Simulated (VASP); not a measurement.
# RhCl4 in VASP: further runs, part 2 of 2

VASP 6.6.1. The steps go on from the part before.

## (3) Single point, PBE, collinear spin, ferromagnetic start

Input file INCAR:

```
PREC = Accurate
ENCUT = 500
EDIFF = 1E-6
ISMEAR = 0
SIGMA = 0.15
LREAL = F
LASPH = T
NELM = 200
ALGO = Normal
ISIF = 2
LWAVE = F
LCHARG = T
ISPIN = 2
MAGMOM = 1 0 0 0 0
LORBIT = 11
LMAXMIX = 4
GGA = PE
LELF = T
LVHAR = T
NBANDS = 34
GGA_COMPAT = F
```

Input file KPOINTS:

```
Automatic mesh
0
Gamma
  3 3 2
```

Input file POSCAR:

```
RhCl4
1.0
    6.0630194054      0.0000000035      0.0000000000
   -3.0315097057      5.2507288270      0.0000000000
    0.0000000000      0.0000000000      4.2356262908
Rh Cl
1 4
Direct
    0.0000000000      0.0000000000      0.0000000000
    0.5000860485      0.0000000000      0.5000000000
    0.0000000000      0.5000860485      0.5000000000
    0.4999139515      0.4999139515      0.5000000000
    0.0000000000      0.0000000000      0.5000000000
```

Potentials or basis: VASP PAW PBE potentials, release 64 (Rh_pv, Cl).

Command:

```console
cat potpaw_PBE.64/Rh_pv/POTCAR potpaw_PBE.64/Cl/POTCAR > POTCAR
mpirun -np 1 vasp_std > vasp.out
```

OUTCAR:

```text
PREC = Accurate
   ENCUT = 500
   EDIFF = 1E-6
   ISMEAR = 0
   LREAL = F
   LASPH = T
   NELM = 200
   ISIF = 2
   ISPIN = 2
   LORBIT = 11
   GGA = PE

 ion  position               nearest neighbor table
   1  0.000  0.000  0.000-   5 2.12   5 2.12
   2  0.500  0.000  0.500-
   3  0.000  0.500  0.500-
   4  0.500  0.500  0.500-
   5  0.000  0.000  0.500-   1 2.12   1 2.12

  LATTYP: Found a hexagonal cell.
 ALAT       =     6.0630194054
 C/A-ratio  =     0.6986001541

  Lattice vectors:

 A1 = (   6.0630194054,   0.0000000035,   0.0000000000)
 A2 = (  -3.0315097057,   5.2507288270,   0.0000000000)
 A3 = (   0.0000000000,   0.0000000000,   4.2356262908)

Analysis of symmetry for initial positions (statically):
=====================================================================
 Subroutine PRICEL returns:
 Original cell was already a primitive cell.

 Routine SETGRP: Setting up the symmetry group for a
 hexagonal supercell.

 Subroutine GETGRP returns: Found 12 space group operations
 (whereof 12 operations were pure point group operations)
 out of a pool of 24 trial point group operations.

The static configuration has the point symmetry D_3h.

Analysis of symmetry for dynamics (positions and initial velocities):
=====================================================================
 Subroutine PRICEL returns:
 Original cell was already a primitive cell.

 Routine SETGRP: Setting up the symmetry group for a
 hexagonal supercell.

 Subroutine GETGRP returns: Found 12 space group operations
 (whereof 12 operations were pure point group operations)
 out of a pool of 24 trial point group operations.

The dynamic configuration has the point symmetry D_3h.

Analysis of structural, dynamic, and magnetic symmetry:
=====================================================================
 Subroutine PRICEL returns:
 Original cell was already a primitive cell.

 Routine SETGRP: Setting up the symmetry group for a
 hexagonal supercell.

 Subroutine GETGRP returns: Found 12 space group operations
 (whereof 12 operations were pure point group operations)
 out of a pool of 24 trial point group operations.

The overall configuration has the point symmetry D_3h.

 Subroutine INISYM returns: Found 12 space group operations
 (whereof 12 operations are pure point group operations),
 and found     1 'primitive' translations

----------------------------------------------------------------------------------------

                                     Primitive cell

  volume of cell :     134.8423

  direct lattice vectors                    reciprocal lattice vectors
     6.063019405  0.000000003  0.000000000     0.164934323  0.095224876  0.000000000
    -3.031509706  5.250728827  0.000000000    -0.000000000  0.190449751  0.000000000
     0.000000000  0.000000000  4.235626291     0.000000000  0.000000000  0.236092594

  length of vectors
     6.063019405  6.063019405  4.235626291     0.190449751  0.190449751  0.236092594

  position of ions in fractional coordinates (direct lattice)
     0.000000000  0.000000000  0.000000000
     0.500086049  0.000000000  0.500000000
     0.000000000  0.500086049  0.500000000
     0.499913951  0.499913951  0.500000000
     0.000000000  0.000000000  0.500000000

  ion indices of the primitive-cell ions
[... 63 lines left out ...]
   IBRION =     -1    ionic relax: 0-MD 1-quasi-New 2-CG
   NFREE  =      0    steps in history (QN), initial steepest desc. (CG)
   ISIF   =      2    stress and relaxation
   ISYM   =      2    0-nonsym 1-usesym 2-fastsym
   POTIM  = 0.5000    time-step for ionic-motion
   TEBEG  =    0.0;   TEEND  =   0.0 temperature during run
   PSTRESS=    0.0 pullay stress
   NELECT =      43.0000    total number of electrons
   NUPDOWN=      -1.0000    fix difference up-down
   EMIN   =  10.00;   EMAX   =-10.00  energy-range for DOS
   EFERMI =   0.00;   METHOD = LEGACY
   ISMEAR =     0;   SIGMA  =   0.15  broadening in eV -4-tet -1-fermi 0-gaus
   EFERMI_NEDOS =   21; number of points for ismear=-14 and -15
   IALGO  =     38    algorithm
   IMIX   =      4    mixing-type and parameters
     AMIX     =   0.40;   BMIX     =  1.00
     AMIX_MAG =   1.60;   BMIX_MAG =  1.00
  volume/ion in A,a.u.               =      26.97       181.99
  Fermi-wavevector in a.u.,A,eV,Ry     =   1.118465  2.113592 17.020387  1.250963
  Thomas-Fermi vector in A             =   2.255096
   LORBIT       =     11    0 simple, 1 ext, 2 COOP (PROOUT), +10 PAW based schemes
   GGA     = PE    functional components
   LHFCALC =     F    Hartree Fock is set to
   AEXX    =    0.0000 exact exchange contribution
   IVDW    =     0    specifies the selected vdW correction
   LEPSILON=     F    determine dielectric tensor
   LRPA    =     F    only Hartree local field effects (RPA)
 spin polarized calculation
 Gauss-broadening in eV      SIGMA  =   0.15
  energy-cutoff  :      500.00
  volume of cell :      134.84
 maximum number of plane-waves:      3462
 NGX is ok and might be reduce to    48
   NGX = 23   NGY = 23   NGZ = 15

 number of electron      42.9999990 magnetization       0.0014645

 number of electron      42.9999990 magnetization      -0.0011560

 Free energy of the ion-electron system (eV)
  ---------------------------------------------------
  ext. energy  EPLUGINS =         0.00000000
  ---------------------------------------------------
  free energy    TOTEN  =       -11.40963957 eV

  energy without entropy =      -11.37545735  energy(sigma->0) =      -11.39254846

 E-fermi :   0.7213     XC(G=0):  -8.3503

 val. band max:        0.6827592582   @ k =   0.0000   0.0000   0.5000
 cond. band min:       1.1287005444   @ k =   0.0000   0.0000   0.5000
 fundamental gap:      0.4459412862
 Fermi energy:         0.7213187566

 spin component 1

 k-point     1 :       0.0000    0.0000    0.0000
  band No.  band energies     occupation
      1     -46.0020      1.00000
      2     -44.5129      1.00000
      3     -44.5129      1.00000
      4     -16.4174      1.00000
      5     -13.2548      1.00000
      6     -12.2967      1.00000
[... 205 lines left out ...]
     32      12.4910      0.00000
     33      13.2880      0.00000
 Fermi energy:         0.7213187566

 spin component 2

 k-point     1 :       0.0000    0.0000    0.0000
  band No.  band energies     occupation
      1     -46.0025      1.00000
      2     -44.5137      1.00000
      3     -44.5137      1.00000
      4     -16.4173      1.00000
      5     -13.2549      1.00000
      6     -12.2967      1.00000
[... 205 lines left out ...]
     32      12.4910      0.00000
     33      13.2880      0.00000
 [bands above 33 left out]

------------------------ aborting loop because EDIFF is reached ----------------------------------------

  FORCE on cell =-STRESS in cart. coord.  units (eV):
  Direction    XX          YY          ZZ          XY          YZ          ZX
  --------------------------------------------------------------------------------------
  -------------------------------------------------------------------------------------
  Total        0.4029648      0.4029648     -0.1122482      0.0000000     -0.0000000      0.0000000
  in kB        4.7879708      4.7879708     -1.3337173      0.0000000     -0.0000000      0.0000000
  external PRESSURE =       2.7474081 kB  Pullay stress =       0.0000000 kB

 VOLUME and BASIS-vectors are now :
 -----------------------------------------------------------------------------
  energy-cutoff  :      500.00
  volume of cell :      134.84
      direct lattice vectors                 reciprocal lattice vectors
     6.063019405  0.000000003  0.000000000     0.164934323  0.095224876  0.000000000
    -3.031509706  5.250728827  0.000000000    -0.000000000  0.190449751  0.000000000
     0.000000000  0.000000000  4.235626291     0.000000000  0.000000000  0.236092594

 POSITION                                       TOTAL-FORCE (eV/Angst)
 -----------------------------------------------------------------------------------
      0.00000      0.00000      0.00000        -0.000000      0.000000     -0.000000
      3.03203      0.00000      2.11781        -0.001503     -0.000000     -0.000000
     -1.51602      2.62582      2.11781         0.000752     -0.001302     -0.000000
      1.51549      2.62491      2.11781         0.000752      0.001302      0.000000
      0.00000      0.00000      2.11781        -0.000000     -0.000000     -0.000000
 -----------------------------------------------------------------------------------
    total drift:                                0.000000      0.000000      0.000000

  FREE ENERGIE OF THE ION-ELECTRON SYSTEM (eV)
  ---------------------------------------------------
  free  energy   TOTEN  =       -11.4096395711 eV

  energy  without entropy=      -11.3754573531  energy(sigma->0) =      -11.39254846

 total charge

# of ion       s       p       d       tot
------------------------------------------
    1        0.169   6.178   7.310  13.656
    2        1.628   3.334   0.000   4.963
    3        1.628   3.334   0.000   4.963
    4        1.628   3.334   0.000   4.963
    5        1.627   3.397   0.000   5.024
--------------------------------------------------
tot          6.680  19.578   7.310  33.568

 magnetization (x)

# of ion       s       p       d       tot
------------------------------------------
    1       -0.000  -0.000  -0.000  -0.000
    2       -0.000  -0.000   0.000  -0.000
    3       -0.000  -0.000   0.000  -0.000
    4       -0.000  -0.000   0.000  -0.000
    5        0.000   0.000   0.000   0.000
--------------------------------------------------
tot         -0.000  -0.000  -0.000  -0.000
```

Wall time 46 s (1 thread of Intel Xeon 8481C, shared host); peak memory 0.32 GiB.

Results:

- Free energy: -11.4096 eV
- Pressure: 0.3 GPa
- Net moment: 0.00 μB per cell
- Valence electrons inside the program's atomic spheres: Rh 13.66; Cl 4.96, 5.02 (each value once)

Stress tensor (GPa, compression positive):
```
 0.48  0.00  0.00
 0.00  0.48  0.00
 0.00  0.00 -0.13
```

Levels at points of the mesh, in eV from the Fermi level:
Spin up:
| k point | band 19 | band 20 | band 21 | band 22 | band 23 | band 24 |
| --- | --- | --- | --- | --- | --- | --- |
| (0.00, 0.00, 0.00) | -0.64 | -0.54 | -0.54 | -0.07 | 0.74 | 0.74 |
| (0.00, 0.00, 0.50) | -0.04 | 0.41 | 0.41 | 0.83 | 0.98 | 0.98 |
Spin down:
```tsv
k point	band 17	band 18	band 19	band 20	band 21	band 22	band 23	band 24	band 25	band 26
(0.00, 0.00, 0.00)	-1.09	-0.64	-0.64	-0.54	-0.54	-0.07	0.74	0.74	3.50	8.68
(0.00, 0.00, 0.50)	-0.20	-0.20	-0.04	0.41	0.41	0.83	0.98	0.98	5.25	5.25
```

Caveat: the k points lie up to 0.74 Å⁻¹ apart.
